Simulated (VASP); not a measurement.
Set up this calculation in VASP 6.6.1, as the native input.

- Task: single point
- Functional: LDA
- Potentials or basis: VASP PAW LDA potentials, release 64 (W_sv)
- Cutoff: 520 eV
- k mesh: 20 × 20 × 20
- Occupations: gaussian, width 0.15 eV
- Spin: no spin polarisation
- Dipole correction: no
- Further INCAR settings: ALGO = Fast; EDIFF = 1e-06; NBANDS = 13

The structure of W lies in POSCAR:

```
W
1.0
   -1.5629033748      1.5994395929      1.5994395929
    1.5994395929     -1.5629033748      1.5994395929
    1.5994395929      1.5994395929     -1.5629033748
W
1
Direct
    0.0000000000      0.0000000000      0.0000000000
```

One way to write it, as run:

INCAR

```
PREC = Accurate
ENCUT = 520
EDIFF = 1E-6
ISMEAR = 0
SIGMA = 0.15
LREAL = False
LASPH = True
NELM = 60
ALGO = Fast
ISIF = 2
LWAVE = False
LCHARG = False
GGA = CA
NBANDS = 13
```

KPOINTS

```
regular mesh
0
Gamma
  20 20 20
```

Potentials or basis: VASP PAW LDA potentials, release 64 (W_sv).

Run with:

```bash
$ cat potpaw_LDA.64/W_sv/POTCAR > POTCAR
$ mpirun -np 1 vasp_std > vasp.out
```

Results of the run:

The pressure is -16.0 GPa. The band gap on the k mesh is zero (bands 7 and 8 overlap by 5.36 eV).

Caveat: the cell stands under tension; spin-orbit coupling is left out, which moves the levels of the heavy elements.

Run time: 66 s on 1 thread of AMD EPYC 9R45 96-Core Processor (Zen 5), with other jobs on the host, peak memory 0.22 GiB.
